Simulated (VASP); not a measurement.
# La3Zn (Pm-3m) in VASP: a series of runs

The runs below take La3Zn through relaxation of cell and atoms, single point, with LDA.

Program: VASP 6.6.1. These are calculated values, not measurements. Logs are shortened: lines on timing, memory, paths and dates and some standing lists are left out, and cuts for length are marked.

**1. The cell of the first run**

It takes space group Pm-3m (No. 221, cubic). Conventional cell: a = 4.964 Å, b = 4.964 Å, c = 4.964 Å, α = 90.00°, β = 90.00°, γ = 90.00°. Within 4.6 Å of La (site symmetry 4/mmm) lie 8 La at 3.51 Å and 4 Zn at 3.51 Å. Zn (site symmetry m-3m) has 12 La at 3.51 Å within 4.6 Å.

**2. Relaxation of cell and atoms, LDA**

Contents of INCAR:

```
SYSTEM = La3Zn
ALGO = Normal ; EDIFF = 1E-7
EDIFFG = -0.01 ; ENCUT = 600
GGA = CA ; IBRION = 2
ISIF = 3 ; ISMEAR = -1
LASPH = .TRUE. ; LCHARG = .FALSE.
LREAL = .FALSE. ; LWAVE = .FALSE.
NELM = 60 ; NSW = 80
PREC = Accurate ; SIGMA = 0.1
```

Contents of KPOINTS:

```
k-points
0
G
  5 5 5
  0 0 0
```

Contents of POSCAR:

```
La3Zn
1.0
    4.9636600000      0.0000000000      0.0000000000
    0.0000000000      4.9636600000      0.0000000000
    0.0000000000      0.0000000000      4.9636600000
La Zn
3 1
Direct
    0.0000000000      0.5000000000      0.5000000000
    0.5000000000      0.0000000000      0.5000000000
    0.5000000000      0.5000000000      0.0000000000
    0.0000000000      0.0000000000      0.0000000000
```

Potentials or basis: VASP PAW LDA potentials, release 64 (La, Zn).

Command:

```
> cat potpaw_LDA.64/La/POTCAR potpaw_LDA.64/Zn/POTCAR > POTCAR
> mpirun -np 1 vasp_std > vasp.out
```

OUTCAR:

```text
SYSTEM = La3Zn
   EDIFF = 1E-7
   EDIFFG = -0.01
   ENCUT = 600
   GGA = CA
   IBRION = 2
   ISIF = 3
   ISMEAR = -1
   LASPH = .TRUE.
   LREAL = .FALSE.
   NELM = 60
   NSW = 80
   PREC = Accurate

 ion  position               nearest neighbor table
   1  0.000  0.500  0.500-   2 3.51   3 3.51   3 3.51   2 3.51   2 3.51   3 3.51   3 3.51   2 3.51

   2  0.500  0.000  0.500-   1 3.51   3 3.51   3 3.51   1 3.51   3 3.51   3 3.51   1 3.51   1 3.51

   3  0.500  0.500  0.000-   1 3.51   2 3.51   1 3.51   2 3.51   2 3.51   2 3.51   1 3.51   1 3.51

   4  0.000  0.000  0.000-

  LATTYP: Found a simple cubic cell.
 ALAT       =     4.9636600000

  Lattice vectors:

 A1 = (   4.9636600000,   0.0000000000,   0.0000000000)
 A2 = (   0.0000000000,   4.9636600000,   0.0000000000)
 A3 = (   0.0000000000,   0.0000000000,   4.9636600000)

Analysis of symmetry for initial positions (statically):
=====================================================================
 Subroutine PRICEL returns:
 Original cell was already a primitive cell.

 Routine SETGRP: Setting up the symmetry group for a
 simple cubic supercell.

 Subroutine GETGRP returns: Found 48 space group operations
 (whereof 48 operations were pure point group operations)
 out of a pool of 48 trial point group operations.

The static configuration has the point symmetry O_h .

Analysis of symmetry for dynamics (positions and initial velocities):
=====================================================================
 Subroutine PRICEL returns:
 Original cell was already a primitive cell.

 Routine SETGRP: Setting up the symmetry group for a
 simple cubic supercell.

 Subroutine GETGRP returns: Found 48 space group operations
 (whereof 48 operations were pure point group operations)
 out of a pool of 48 trial point group operations.

The dynamic configuration has the point symmetry O_h .

 Subroutine INISYM returns: Found 48 space group operations
 (whereof 48 operations are pure point group operations),
 and found     1 'primitive' translations

----------------------------------------------------------------------------------------

                                     Primitive cell

  volume of cell :     122.2943

  direct lattice vectors                    reciprocal lattice vectors
     4.963660000  0.000000000  0.000000000     0.201464242  0.000000000  0.000000000
     0.000000000  4.963660000  0.000000000     0.000000000  0.201464242  0.000000000
     0.000000000  0.000000000  4.963660000     0.000000000  0.000000000  0.201464242

  length of vectors
     4.963660000  4.963660000  4.963660000     0.201464242  0.201464242  0.201464242

  position of ions in fractional coordinates (direct lattice)
     0.000000000  0.500000000  0.500000000
     0.500000000  0.000000000  0.500000000
     0.500000000  0.500000000  0.000000000
     0.000000000  0.000000000  0.000000000

  ion indices of the primitive-cell ions
   primitive index   ion index
                 1           1
                 2           2
                 3           3
                 4           4

----------------------------------------------------------------------------------------

 KPOINTS: k-points

Automatic generation of k-mesh.
 Grid dimensions read from file:
 generate k-points for:    5    5    5

 Generating k-lattice:

  Cartesian coordinates                     Fractional coordinates (reciprocal lattice)
     0.040292848  0.000000000  0.000000000     0.200000000  0.000000000  0.000000000
     0.000000000  0.040292848  0.000000000     0.000000000  0.200000000  0.000000000
     0.000000000  0.000000000  0.040292848     0.000000000  0.000000000  0.200000000

  Length of vectors
     0.040292848  0.040292848  0.040292848

  Shift w.r.t. Gamma in fractional coordinates (k-lattice)
     0.000000000  0.000000000  0.000000000

 Subroutine IBZKPT returns following result:
 ===========================================

 Found     10 irreducible k-points:

 Following reciprocal coordinates:
            Coordinates               Weight
  0.000000  0.000000  0.000000      1.000000
  0.200000  0.000000  0.000000      6.000000
  0.400000  0.000000  0.000000      6.000000
  0.200000  0.200000  0.000000     12.000000
  0.400000  0.200000  0.000000     24.000000
  0.400000  0.400000  0.000000     12.000000
  0.200000  0.200000  0.200000      8.000000
  0.400000  0.200000  0.200000     24.000000
  0.400000  0.400000  0.200000     24.000000
  0.400000  0.400000  0.400000      8.000000
   k-points           NKPTS =     10   k-points in BZ     NKDIM =     10   number of bands    NBANDS=     27
   number of dos      NEDOS =    301   number of ions     NIONS =      4
   total plane-waves  NPLWV =  64000
   dimension x,y,z NGX =    40 NGY =   40 NGZ =   40
   dimension x,y,z NGXF=    80 NGYF=   80 NGZF=   80
   ions per type =               3   1
   NGX,Y,Z   is equivalent  to a cutoff of  13.40, 13.40, 13.40 a.u.
   NGXF,Y,Z  is equivalent  to a cutoff of  26.79, 26.79, 26.79 a.u.
 SYSTEM =  La3Zn
   PREC   = accura    normal or accurate (medium, high low for compatibility)
   ISTART =      0    job   : 0-new  1-cont  2-samecut
   ICHARG =      2    charge: 1-file 2-atom 10-const
   ISPIN  =      1    spin polarized calculation?
   LNONCOLLINEAR =      F non collinear calculations
   LSORBIT =      F    spin-orbit coupling
   LASPH  =      T    aspherical Exc in radial PAW
   ENCUT  =  600.0 eV  44.10 Ry    6.64 a.u.   9.91  9.91  9.91*2*pi/ulx,y,z
   NELM   =     60;   NELMIN=  2; NELMDL= -5     # of ELM steps
   EDIFF  = 0.1E-06   stopping-criterion for ELM
   LREAL  =      F    real-space projection
   EDIFFG = -.1E-01   stopping-criterion for IOM
   NSW    =     80    number of steps for IOM
   IBRION =      2    ionic relax: 0-MD 1-quasi-New 2-CG
   NFREE  =      1    steps in history (QN), initial steepest desc. (CG)
   ISIF   =      3    stress and relaxation
   ISYM   =      2    0-nonsym 1-usesym 2-fastsym
   POTIM  = 0.5000    time-step for ionic-motion
   TEBEG  =    0.0;   TEEND  =   0.0 temperature during run
   PSTRESS=    0.0 pullay stress
   NELECT =      45.0000    total number of electrons
   NUPDOWN=      -1.0000    fix difference up-down
   EMIN   =  10.00;   EMAX   =-10.00  energy-range for DOS
   EFERMI =   0.00;   METHOD = LEGACY
   ISMEAR =    -1;   SIGMA  =   0.10  broadening in eV -4-tet -1-fermi 0-gaus
   EFERMI_NEDOS =   21; number of points for ismear=-14 and -15
   IALGO  =     38    algorithm
   IMIX   =      4    mixing-type and parameters
     AMIX     =   0.40;   BMIX     =  1.00
     AMIX_MAG =   1.60;   BMIX_MAG =  1.00
  volume/ion in A,a.u.               =      30.57       206.32
  Fermi-wavevector in a.u.,A,eV,Ry     =   1.173123  2.216881 18.724585  1.376218
  Thomas-Fermi vector in A             =   2.309541
   LORBIT       =      0    0 simple, 1 ext, 2 COOP (PROOUT), +10 PAW based schemes
   GGA     = CA    functional components
   LHFCALC =     F    Hartree Fock is set to
   AEXX    =    0.0000 exact exchange contribution
   IVDW    =     0    specifies the selected vdW correction
   LEPSILON=     F    determine dielectric tensor
   LRPA    =     F    only Hartree local field effects (RPA)
 conjugate gradient relaxation of ions
 non-spin polarized calculation
  energy-cutoff  :      600.00
  volume of cell :      122.29
 maximum number of plane-waves:      4095
 NGX is ok and might be reduce to    40

--------------------------------------- Ionic step        1  -------------------------------------------

 number of electron      45.0000008 magnetization

 Free energy of the ion-electron system (eV)
  ---------------------------------------------------
  ext. energy  EPLUGINS =         0.00000000
  ---------------------------------------------------
  free energy    TOTEN  =       -18.80269932 eV

  energy without entropy =      -18.62276476  energy(sigma->0) =      -18.71273204

------------------------ aborting loop because EDIFF is reached ----------------------------------------

  FORCE on cell =-STRESS in cart. coord.  units (eV):
  Direction    XX          YY          ZZ          XY          YZ          ZX
  --------------------------------------------------------------------------------------
  -------------------------------------------------------------------------------------
  Total       -3.0717950     -3.0717950     -3.0717950     -0.0000000     -0.0000000      0.0000000
  in kB      -40.2435918    -40.2435918    -40.2435918     -0.0000000     -0.0000000      0.0000000
  external PRESSURE =     -40.2435918 kB  Pullay stress =       0.0000000 kB

 VOLUME and BASIS-vectors are now :
 -----------------------------------------------------------------------------
  energy-cutoff  :      600.00
  volume of cell :      122.29
      direct lattice vectors                 reciprocal lattice vectors
     4.963660000  0.000000000  0.000000000     0.201464242  0.000000000  0.000000000
     0.000000000  4.963660000  0.000000000     0.000000000  0.201464242  0.000000000
     0.000000000  0.000000000  4.963660000     0.000000000  0.000000000  0.201464242
[... 39 lines left out ...]
 POSITION                                       TOTAL-FORCE (eV/Angst)
 -----------------------------------------------------------------------------------
     -0.00000      2.38988      2.38988        -0.000000      0.000000      0.000000
      2.38988     -0.00000      2.38988        -0.000000     -0.000000      0.000000
      2.38988      2.38988      0.00000        -0.000000      0.000000      0.000000
      0.00000      0.00000      0.00000         0.000000      0.000000      0.000000
 -----------------------------------------------------------------------------------
    total drift:                                0.000000     -0.000000     -0.000000

  FREE ENERGIE OF THE ION-ELECTRON SYSTEM (eV)
  ---------------------------------------------------
  free  energy   TOTEN  =       -18.9802307015 eV

  energy  without entropy=      -18.8200467961  energy(sigma->0) =      -18.90013875

--------------------------------------- Ionic step        3  -------------------------------------------

 number of electron      44.9999982 magnetization

 Free energy of the ion-electron system (eV)
  ---------------------------------------------------
  ext. energy  EPLUGINS =         0.00000000
  ---------------------------------------------------
  free energy    TOTEN  =       -18.98027030 eV

  energy without entropy =      -18.81987146  energy(sigma->0) =      -18.90007088

 E-fermi :   8.2913     XC(G=0): -10.6560

 val. band max:        8.2524234958   @ k =   0.4000   0.4000   0.2000
 cond. band min:       8.3682831178   @ k =   0.4000   0.4000   0.2000
 fundamental gap:      0.1158596220
 Fermi energy:         8.2913021328

 k-point     1 :       0.0000    0.0000    0.0000
  band No.  band energies     occupation
      1     -24.3553      2.00000
      2     -23.7471      2.00000
      3     -23.7471      2.00000
      4      -8.9186      2.00000
      5      -8.9186      2.00000
      6      -8.9186      2.00000
[... 19 lines left out ...]
     26       9.6076      0.00000
     27       9.6076      0.00000
[... 290 lines left out ...]
 POSITION                                       TOTAL-FORCE (eV/Angst)
 -----------------------------------------------------------------------------------
     -0.00000      2.39125      2.39125        -0.000000      0.000000      0.000000
      2.39125     -0.00000      2.39125        -0.000000     -0.000000      0.000000
      2.39125      2.39125      0.00000        -0.000000      0.000000      0.000000
      0.00000      0.00000      0.00000         0.000000      0.000000      0.000000
 -----------------------------------------------------------------------------------
    total drift:                                0.000000     -0.000000     -0.000000

  FREE ENERGIE OF THE ION-ELECTRON SYSTEM (eV)
  ---------------------------------------------------
  free  energy   TOTEN  =       -18.9802703000 eV

  energy  without entropy=      -18.8198714615  energy(sigma->0) =      -18.90007088

 reached required accuracy - stopping structural energy minimisation
```

Wall time 50 s (1 thread of Intel Xeon 8481C, shared host); peak memory 0.23 GiB.

Results:

* Free energy: -18.9803 eV
* Relaxed volume: 27.35 Å³/atom
* Relaxed cell: a = 4.783 Å, b = 4.783 Å, c = 4.783 Å, α = 90.00°, β = 90.00°, γ = 90.00°
* Space group after relaxing (to 0.1 Å): Pm-3m (No. 221)
* Energy gained by relaxing: 44.4 meV/atom
* Ionic steps: 3
* Pressure after relaxing: 0.0 GPa
* Band gap on the k mesh: zero (an odd number of electrons rules out a gap without spin polarisation)

Step by step:
```csv
step,energy change (eV),largest force (eV/Å),pressure (GPa),volume (Å³)
1,0.0000,0.0000,-4.02,122.29
2,-0.1775,0.0000,0.08,109.20
3,-0.1776,0.0000,0.00,109.39
```

Final structure:
```
CELL_PARAMETERS angstrom
4.78250 0.00000 0.00000
0.00000 4.78250 0.00000
0.00000 0.00000 4.78250
ATOMIC_POSITIONS crystal
La 0.00000 0.50000 0.50000
La 0.50000 0.00000 0.50000
La 0.50000 0.50000 0.00000
Zn 0.00000 0.00000 0.00000
```

Levels at points of the mesh, in eV from the Fermi level:
| k point | band 20 | band 21 | band 22 | band 23 | band 24 | band 25 | band 26 | band 27 |
| --- | --- | --- | --- | --- | --- | --- | --- | --- |
| (0.00, 0.00, 0.00) | -1.09 | -1.09 | -1.09 | -0.93 | -0.93 | 1.32 | 1.32 | 1.32 |

Caveat: spin-orbit coupling is left out, which moves the levels of the heavy elements.

**3. Single point, LDA**

This run uses another cell than the first one, of 27.35 Å³/atom.

Contents of INCAR:

```
  PREC = Accurate
  ENCUT = 520
  EDIFF = 1E-6
  ISMEAR = -1
  SIGMA = 0.1
  LREAL = F
  LASPH = T
  NELM = 100
  ALGO = Normal
  ISIF = 2
  LWAVE = F
  LCHARG = F
  GGA = CA
  NBANDS = 30
```

Contents of KPOINTS:

```
regular mesh
0
Gamma
  5 5 5
```

Contents of POSCAR:

```
La3Zn
1.0
    4.7826368685      0.0000000000      0.0000000000
    0.0000000000      4.7826368685      0.0000000000
    0.0000000000      0.0000000000      4.7826368685
La Zn
3 1
Direct
    0.0000000000      0.5000000000      0.5000000000
    0.5000000000      0.0000000000      0.5000000000
    0.5000000000      0.5000000000      0.0000000000
    0.0000000000      0.0000000000      0.0000000000
```

Potentials or basis: VASP PAW LDA potentials, release 64 (La, Zn).

Command:

```
> cat potpaw_LDA.64/La/POTCAR potpaw_LDA.64/Zn/POTCAR > POTCAR
> mpirun -np 1 vasp_std > vasp.out
```

It took 20 s on 1 thread of Intel Xeon 8481C, shared host; peak memory 0.19 GiB.

Results (log left out):

| Property | Result |
| --- | --- |
| Free energy | -18.9790 eV |
| Pressure | 0.0 GPa |
| Band gap on the k mesh | zero (an odd number of electrons rules out a gap without spin polarisation) |

Levels at points of the mesh, in eV from the Fermi level:
```
           k point  band 19  band 20  band 21  band 22  band 23  band 24  band 25  band 26  band 27  band 28
(0.00, 0.00, 0.00)    -2.93    -1.09    -1.09    -1.09    -0.93    -0.93     1.32     1.32     1.32     1.45
```

Caveat: spin-orbit coupling is left out, which moves the levels of the heavy elements.

The gap in the log of VASP goes by the Fermi energy; the results here count the filled bands.